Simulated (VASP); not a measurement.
# Si5P3 in VASP: further runs

Si5P3 is run at these levels: PBE; tasks: single point.

Everything below comes from runs of VASP 6.6.1. Logs are shortened: lines on timing, memory, paths and dates and some standing lists are left out, and cuts for length are marked.

## 1. The cell of the first run

It takes space group P-3m1 (No. 164, trigonal). The conventional cell has a = 3.593 Å, b = 3.593 Å, c = 28.401 Å, α = 90.00°, β = 90.00°, γ = 120.00°. Si (site symmetry 3m) has 3 P at 2.29 Å and 1 Si at 2.33 Å within 3.0 Å. Si (site symmetry 3m) has 3 P at 2.29 Å and 1 Si at 2.33 Å within 3.0 Å. Within 3.0 Å of Si (site symmetry 3m) lie 4 Si at 2.26 to 2.33 Å. Within 3.0 Å of Si (site symmetry 3m) lie 3 P at 2.30 Å and 1 Si at 2.35 Å. Within 3.0 Å of Si (site symmetry 3m) lie 4 Si at 2.26 to 2.35 Å. Within 3.0 Å of P (site symmetry 3m) lie 3 Si at 2.29 Å. P (site symmetry 3m) has 3 Si at 2.29 Å within 3.0 Å. P (site symmetry 3m) has 3 Si at 2.30 Å within 3.0 Å.

## 2. Single point, PBE (19.84 Å³/atom)

Input file INCAR:

```
ALGO = Normal ; EDIFF = 1E-7
ENCUT = 520 ; GGA = PE
ISIF = 2 ; ISMEAR = 0
LASPH = T ; LCHARG = T
LELF = T ; LREAL = Auto
LVHAR = T ; LWAVE = F
NBANDS = 49 ; NELM = 100
PREC = Accurate ; SIGMA = 0.02
```

Input file KPOINTS:

```
k-points
0
Gamma
  12 12 1
```

Input file POSCAR:

```
Si5P3
1.0
    3.5927601825      0.0000000000      0.0000000000
   -1.7963800913      3.1114215877      0.0000000000
    0.0000000000      0.0000000000     28.4010222932
Si P
10 6
Direct
    0.0000000000      0.0000000000      0.9590457234
    0.0000000000      0.0000000000      0.0409542766
    0.6666666667      0.3333333333      0.2145121684
    0.6666666667      0.3333333333      0.2966975792
    0.3333333333      0.6666666667      0.4113046018
    0.3333333333      0.6666666667      0.3286891078
    0.6666666667      0.3333333333      0.5886953982
    0.6666666667      0.3333333333      0.6713108922
    0.3333333333      0.6666666667      0.7854878316
    0.3333333333      0.6666666667      0.7033024208
    0.6666666667      0.3333333333      0.9247816691
    0.3333333333      0.6666666667      0.0752183309
    0.0000000000      0.0000000000      0.1800704654
    0.6666666667      0.3333333333      0.4459636037
    0.3333333333      0.6666666667      0.5540363963
    0.0000000000      0.0000000000      0.8199295346
```

Potentials or basis: VASP PAW PBE potentials, release 64 (Si, P).

The run is started by

```console
cat potpaw_PBE.64/Si/POTCAR potpaw_PBE.64/P/POTCAR > POTCAR
mpirun -np 1 vasp_std > vasp.out
```

OUTCAR:

```text
EDIFF = 1E-7
   ENCUT = 520
   GGA = PE
   ISIF = 2
   ISMEAR = 0
   LASPH = T
   LREAL = Auto
   NELM = 100
   PREC = Accurate

 ion  position               nearest neighbor table
   1  0.000  0.000  0.959-  11 2.29  11 2.29  11 2.29   2 2.33
   2  0.000  0.000  0.041-  12 2.29  12 2.29  12 2.29   1 2.33
   3  0.667  0.333  0.215-  13 2.29  13 2.29  13 2.29   4 2.33
   4  0.667  0.333  0.297-   6 2.26   6 2.26   6 2.26   3 2.33
   5  0.333  0.667  0.411-  14 2.30  14 2.30  14 2.30   6 2.35
   6  0.333  0.667  0.329-   4 2.26   4 2.26   4 2.26   5 2.35
   7  0.667  0.333  0.589-  15 2.30  15 2.30  15 2.30   8 2.35
   8  0.667  0.333  0.671-  10 2.26  10 2.26  10 2.26   7 2.35
   9  0.333  0.667  0.785-  16 2.29  16 2.29  16 2.29  10 2.33
  10  0.333  0.667  0.703-   8 2.26   8 2.26   8 2.26   9 2.33
  11  0.667  0.333  0.925-   1 2.29   1 2.29   1 2.29
  12  0.333  0.667  0.075-   2 2.29   2 2.29   2 2.29
  13  0.000  0.000  0.180-   3 2.29   3 2.29   3 2.29
  14  0.667  0.333  0.446-   5 2.30   5 2.30   5 2.30
  15  0.333  0.667  0.554-   7 2.30   7 2.30   7 2.30
  16  0.000  0.000  0.820-   9 2.29   9 2.29   9 2.29

  LATTYP: Found a hexagonal cell.
 ALAT       =     3.5927601825
 C/A-ratio  =     7.9050704335

  Lattice vectors:

 A1 = (   3.5927601825,   0.0000000000,   0.0000000000)
 A2 = (  -1.7963800913,   3.1114215877,   0.0000000000)
 A3 = (   0.0000000000,   0.0000000000,  28.4010222932)

Analysis of symmetry for initial positions (statically):
=====================================================================
 Subroutine PRICEL returns:
 Original cell was already a primitive cell.

 Routine SETGRP: Setting up the symmetry group for a
 hexagonal supercell.

 Subroutine GETGRP returns: Found 12 space group operations
 (whereof 12 operations were pure point group operations)
 out of a pool of 24 trial point group operations.

The static configuration has the point symmetry D_3d.

Analysis of symmetry for dynamics (positions and initial velocities):
=====================================================================
 Subroutine PRICEL returns:
 Original cell was already a primitive cell.

 Routine SETGRP: Setting up the symmetry group for a
 hexagonal supercell.

 Subroutine GETGRP returns: Found 12 space group operations
 (whereof 12 operations were pure point group operations)
 out of a pool of 24 trial point group operations.

The dynamic configuration has the point symmetry D_3d.

 Subroutine INISYM returns: Found 12 space group operations
 (whereof 12 operations are pure point group operations),
 and found     1 'primitive' translations

----------------------------------------------------------------------------------------

                                     Primitive cell

  volume of cell :     317.4834

  direct lattice vectors                    reciprocal lattice vectors
     3.592760183  0.000000000  0.000000000     0.278337531  0.160698249  0.000000000
    -1.796380091  3.111421588  0.000000000     0.000000000  0.321396497  0.000000000
     0.000000000  0.000000000 28.401022293     0.000000000  0.000000000  0.035210000

  length of vectors
     3.592760183  3.592760182 28.401022293     0.321396497  0.321396497  0.035210000

  position of ions in fractional coordinates (direct lattice)
     0.000000000  0.000000000  0.959045723
     0.000000000  0.000000000  0.040954277
     0.666666667  0.333333333  0.214512168
     0.666666667  0.333333333  0.296697579
     0.333333333  0.666666667  0.411304602
     0.333333333  0.666666667  0.328689108
[... 8 lines left out ...]
     0.333333333  0.666666667  0.554036396
     0.000000000  0.000000000  0.819929535

  ion indices of the primitive-cell ions
   primitive index   ion index
                 1           1
                 2           2
                 3           3
                 4           4
                 5           5
                 6           6
[... 8 lines left out ...]
                15          15
                16          16

----------------------------------------------------------------------------------------

 KPOINTS: k-points

Automatic generation of k-mesh.
 Grid dimensions read from file:
 generate k-points for:   12   12    1

 Generating k-lattice:

  Cartesian coordinates                     Fractional coordinates (reciprocal lattice)
     0.023194794  0.013391521  0.000000000     0.083333333 -0.000000000  0.000000000
     0.000000000  0.026783041  0.000000000     0.000000000  0.083333333  0.000000000
     0.000000000  0.000000000  0.035210000     0.000000000  0.000000000  1.000000000

  Length of vectors
     0.026783041  0.026783041  0.035210000

  Shift w.r.t. Gamma in fractional coordinates (k-lattice)
     0.000000000  0.000000000  0.000000000

 Subroutine IBZKPT returns following result:
 ===========================================

 Found     19 irreducible k-points:

 Following reciprocal coordinates:
            Coordinates               Weight
  0.000000  0.000000  0.000000      1.000000
  0.083333  0.000000  0.000000      6.000000
  0.166667  0.000000  0.000000      6.000000
  0.250000  0.000000  0.000000      6.000000
  0.333333  0.000000  0.000000      6.000000
  0.416667  0.000000  0.000000      6.000000
[... 11 lines left out ...]
  0.333333  0.250000  0.000000     12.000000
  0.333333  0.333333  0.000000      2.000000
   k-points           NKPTS =     19   k-points in BZ     NKDIM =     19   number of bands    NBANDS=     49
   number of dos      NEDOS =    301   number of ions     NIONS =     16
   total plane-waves  NPLWV = 169344
   dimension x,y,z NGX =    28 NGY =   28 NGZ =  216
   dimension x,y,z NGXF=    56 NGYF=   56 NGZF=  432
   ions per type =              10   6
   NGX,Y,Z   is equivalent  to a cutoff of  12.96, 12.96, 12.64 a.u.
   NGXF,Y,Z  is equivalent  to a cutoff of  25.91, 25.91, 25.29 a.u.
 SYSTEM =  unknown system
   PREC   = accura    normal or accurate (medium, high low for compatibility)
   ISTART =      0    job   : 0-new  1-cont  2-samecut
   ICHARG =      2    charge: 1-file 2-atom 10-const
   ISPIN  =      1    spin polarized calculation?
   LNONCOLLINEAR =      F non collinear calculations
   LSORBIT =      F    spin-orbit coupling
   LASPH  =      T    aspherical Exc in radial PAW
   ENCUT  =  520.0 eV  38.22 Ry    6.18 a.u.   6.68  6.68 52.81*2*pi/ulx,y,z
   NELM   =    100;   NELMIN=  2; NELMDL= -5     # of ELM steps
   EDIFF  = 0.1E-06   stopping-criterion for ELM
   LREAL  =      T    real-space projection
   EDIFFG = 0.1E-05   stopping-criterion for IOM
   NSW    =      0    number of steps for IOM
   IBRION =     -1    ionic relax: 0-MD 1-quasi-New 2-CG
   NFREE  =      0    steps in history (QN), initial steepest desc. (CG)
   ISIF   =      2    stress and relaxation
   ISYM   =      2    0-nonsym 1-usesym 2-fastsym
   POTIM  = 0.5000    time-step for ionic-motion
   TEBEG  =    0.0;   TEEND  =   0.0 temperature during run
   PSTRESS=    0.0 pullay stress
   NELECT =      70.0000    total number of electrons
   NUPDOWN=      -1.0000    fix difference up-down
   EMIN   =  10.00;   EMAX   =-10.00  energy-range for DOS
   EFERMI =   0.00;   METHOD = LEGACY
   ISMEAR =     0;   SIGMA  =   0.02  broadening in eV -4-tet -1-fermi 0-gaus
   EFERMI_NEDOS =   21; number of points for ismear=-14 and -15
   IALGO  =     38    algorithm
   IMIX   =      4    mixing-type and parameters
     AMIX     =   0.40;   BMIX     =  1.00
     AMIX_MAG =   1.60;   BMIX_MAG =  1.00
  volume/ion in A,a.u.               =      19.84       133.91
  Fermi-wavevector in a.u.,A,eV,Ry     =   0.989010  1.868957 13.308401  0.978140
  Thomas-Fermi vector in A             =   2.120577
   LORBIT       =      0    0 simple, 1 ext, 2 COOP (PROOUT), +10 PAW based schemes
   GGA     = PE    functional components
   LHFCALC =     F    Hartree Fock is set to
   AEXX    =    0.0000 exact exchange contribution
   IVDW    =     0    specifies the selected vdW correction
   LEPSILON=     F    determine dielectric tensor
   LRPA    =     F    only Hartree local field effects (RPA)
 non-spin polarized calculation
 Gauss-broadening in eV      SIGMA  =   0.02
  energy-cutoff  :      520.00
  volume of cell :      317.48
 maximum number of plane-waves:      8637
 NGX is ok and might be reduce to    28
   NGX = 13   NGY = 13   NGZ =105

 number of electron      70.0000000 magnetization

 Free energy of the ion-electron system (eV)
  ---------------------------------------------------
  ext. energy  EPLUGINS =         0.00000000
  ---------------------------------------------------
  free energy    TOTEN  =       -87.57590176 eV

  energy without entropy =      -87.57590176  energy(sigma->0) =      -87.57590176

 E-fermi :   6.2875     XC(G=0):  -9.4780

 val. band max:        6.1661155466   @ k =   0.0000   0.0000   0.0000
 cond. band min:       6.3917195216   @ k =   0.4167   0.0000   0.0000
 fundamental gap:      0.2256039750
 Fermi energy:         6.2875162872

 k-point     1 :       0.0000    0.0000    0.0000
  band No.  band energies     occupation
      1      -7.6675      2.00000
      2      -7.5095      2.00000
      3      -7.4233      2.00000
      4      -7.3008      2.00000
      5      -7.2714      2.00000
      6      -6.9333      2.00000
[... 39 lines left out ...]
     46       8.5099      0.00000
     47       8.5099      0.00000

 k-point     2 :       0.0833    0.0000    0.0000
  band No.  band energies     occupation
      1      -7.5768      2.00000
      2      -7.4195      2.00000
      3      -7.3331      2.00000
      4      -7.2113      2.00000
      5      -7.1822      2.00000
      6      -6.8462      2.00000
[... 39 lines left out ...]
     46       8.7806      0.00000
     47       8.8446      0.00000

 k-point     3 :       0.1667    0.0000    0.0000
  band No.  band energies     occupation
      1      -7.3072      2.00000
      2      -7.1524      2.00000
      3      -7.0653      2.00000
      4      -6.9457      2.00000
      5      -6.9179      2.00000
      6      -6.5887      2.00000
[... 789 lines left out ...]
     46       9.8084      0.00000
     47      10.0062      0.00000

 k-point    19 :       0.3333    0.3333    0.0000
  band No.  band energies     occupation
      1      -4.5158      2.00000
      2      -4.5158      2.00000
      3      -4.4887      2.00000
      4      -4.4887      2.00000
      5      -4.4590      2.00000
      6      -4.4570      2.00000
[... 39 lines left out ...]
     46       9.9164      0.00000
     47       9.9164      0.00000
 [bands above 47 left out]

------------------------ aborting loop because EDIFF is reached ----------------------------------------

  FORCE on cell =-STRESS in cart. coord.  units (eV):
  Direction    XX          YY          ZZ          XY          YZ          ZX
  --------------------------------------------------------------------------------------
  -------------------------------------------------------------------------------------
  Total        4.4952854      4.4952854      4.4561534     -0.0000000     -0.0000000      0.0000000
  in kB       22.6854181     22.6854181     22.4879387     -0.0000000     -0.0000000      0.0000000
  external PRESSURE =      22.6195916 kB  Pullay stress =       0.0000000 kB

 VOLUME and BASIS-vectors are now :
 -----------------------------------------------------------------------------
  energy-cutoff  :      520.00
  volume of cell :      317.48
      direct lattice vectors                 reciprocal lattice vectors
     3.592760183  0.000000000  0.000000000     0.278337531  0.160698249  0.000000000
    -1.796380091  3.111421588  0.000000000     0.000000000  0.321396497  0.000000000
     0.000000000  0.000000000 28.401022293     0.000000000  0.000000000  0.035210000

 POSITION                                       TOTAL-FORCE (eV/Angst)
 -----------------------------------------------------------------------------------
      0.00000      0.00000     27.23788        -0.000000     -0.000000     -0.004721
      0.00000      0.00000      1.16314        -0.000000      0.000000      0.004721
      1.79638      1.03714      6.09236        -0.000000     -0.000000     -0.009811
      1.79638      1.03714      8.42651        -0.000000     -0.000000      0.004833
     -0.00000      2.07428     11.68147        -0.000000     -0.000000      0.009795
     -0.00000      2.07428      9.33511        -0.000000      0.000000     -0.004184
[... 8 lines left out ...]
     -0.00000      2.07428     15.73520         0.000000     -0.000000      0.028135
      0.00000      0.00000     23.28684        -0.000000      0.000000     -0.016624
 -----------------------------------------------------------------------------------
    total drift:                                0.000000     -0.000000     -0.000000

  FREE ENERGIE OF THE ION-ELECTRON SYSTEM (eV)
  ---------------------------------------------------
  free  energy   TOTEN  =       -87.5759017596 eV

  energy  without entropy=      -87.5759017596  energy(sigma->0) =      -87.57590176
```

Run time: 5.1 min. Hardware: 1 thread of Intel Xeon 6975P-C (Granite Rapids), shared host; peak memory 0.48 GiB.

What came out:

- Free energy: -87.5759 eV
- Pressure: 2.3 GPa
- Largest force: 0.028 eV/Å
- Band gap on the k mesh: 0.23 eV (least direct gap 1.56 eV)

Forces in eV/Å, atoms in the order of the input:
```
Si   0.000  0.000 -0.005
Si   0.000  0.000  0.005
Si   0.000  0.000 -0.010
Si   0.000  0.000  0.005
Si   0.000  0.000  0.010
Si   0.000  0.000 -0.004
Si   0.000  0.000 -0.010
Si   0.000  0.000  0.004
Si   0.000  0.000  0.010
Si   0.000  0.000 -0.005
P    0.000  0.000  0.019
P    0.000  0.000 -0.019
P    0.000  0.000  0.017
P    0.000  0.000 -0.028
P    0.000  0.000  0.028
P    0.000  0.000 -0.017
```

Caveat: an odd mesh through Γ misses points on the zone boundary, where band edges can lie; this functional lacks dispersion, which binds the layers, so the pressure and a relaxed spacing across them are unreliable.

(Continued in part 2 of 2.)
